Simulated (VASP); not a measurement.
# K2BrF: relaxation of cell and atoms with PBE

K2BrF:

```
CELL_PARAMETERS angstrom
2.02505 1.16916 6.61379
-2.02505 1.16916 6.61379
0.00000 -2.33833 6.61379
ATOMIC_POSITIONS crystal
F 0.00000 0.00000 0.00000
Br 0.50000 0.50000 0.50000
K 0.25000 0.25000 0.25000
K 0.75000 0.75000 0.75000
```

```yaml
Program: VASP 6.6.1
Task: relaxation of cell and atoms
Functional: PBE
Potentials_or_basis: VASP PAW PBE potentials, release 64 (F, Br, K_sv)
Cutoff: 600 eV
k_mesh: 6 × 6 × 6
Occupations: fermi-dirac, width 0.02 eV
Spin: no spin polarisation
Dipole_correction: no
Further_INCAR_settings: ALGO = Normal; EDIFF = 1e-06; IBRION = 2; EDIFFG = -0.005; NSW = 80; ISIF = 3
```

```json
{
  "Relaxed volume": "27.85 Å³/atom",
  "Relaxed cell": "a = 7.554 Å, b = 7.554 Å, c = 7.554 Å, α = 32.62°, β = 32.62°, γ = 32.62°",
  "Space group after relaxing (to 0.1 Å)": "R-3m (No. 166)",
  "Energy gained by relaxing": "235.2 meV/atom",
  "Ionic steps": "12",
  "Pressure after relaxing": "0.0 GPa",
  "Band gap on the k mesh": "4.03 eV"
}
```

Step by step:
```csv
step,energy change (eV),largest force (eV/Å),pressure (GPa),volume (Å³)
1,0.0000,2.0546,8.51,93.95
2,-0.7517,0.8347,1.08,111.96
3,-0.8150,0.3933,-1.14,124.17
4,-0.8198,0.4741,-0.76,121.47
5,-0.8196,0.4926,-0.68,120.87
6,-0.8543,0.4314,-0.55,118.97
7,-0.9249,0.2186,-0.09,113.38
8,-0.8598,0.3766,1.63,102.67
9,-0.9380,0.0933,0.24,110.52
10,-0.9385,0.0582,0.34,109.83
11,-0.9408,0.0053,-0.01,111.46
12,-0.9408,0.0018,0.01,111.38
```

Final structure:
```
F Br K
1.0
     2.12122    1.22468    7.14576
    -2.12122    1.22468    7.14576
     0.00000   -2.44937    7.14576
F Br K
1 1 2
Cartesian
  0.0000 0.0000 0.0000
  0.0000 0.0000 10.7186
  0.0000 0.0000 5.6912
  0.0000 0.0000 15.7461
```

Levels at points of the mesh, in eV from the valence-band top:
```tsv
k point	band 13	band 14	band 15	band 16	band 17	band 18	band 19	band 20
(0.00, 0.00, 0.00)	-1.69	-0.83	0.00	0.00	4.03	6.82	7.25	8.02
(0.50, 0.00, 0.00)	-1.60	-1.29	-0.81	-0.29	6.25	6.78	6.95	7.84
(0.50, 0.50, 0.00)	-1.62	-1.18	-0.78	-0.29	5.97	6.94	7.16	7.57
(0.50, 0.50, 0.50)	-1.68	-1.15	-0.01	-0.01	5.33	5.61	6.58	8.66
```

Run time: 30 min on 1 thread of Oxide Virtual Turin-like Processor (shared host), peak memory 0.5 GiB.

Caveat: the volume moved by over 15 % at a fixed basis, so the end points are rough. A k mesh can miss the band edges.
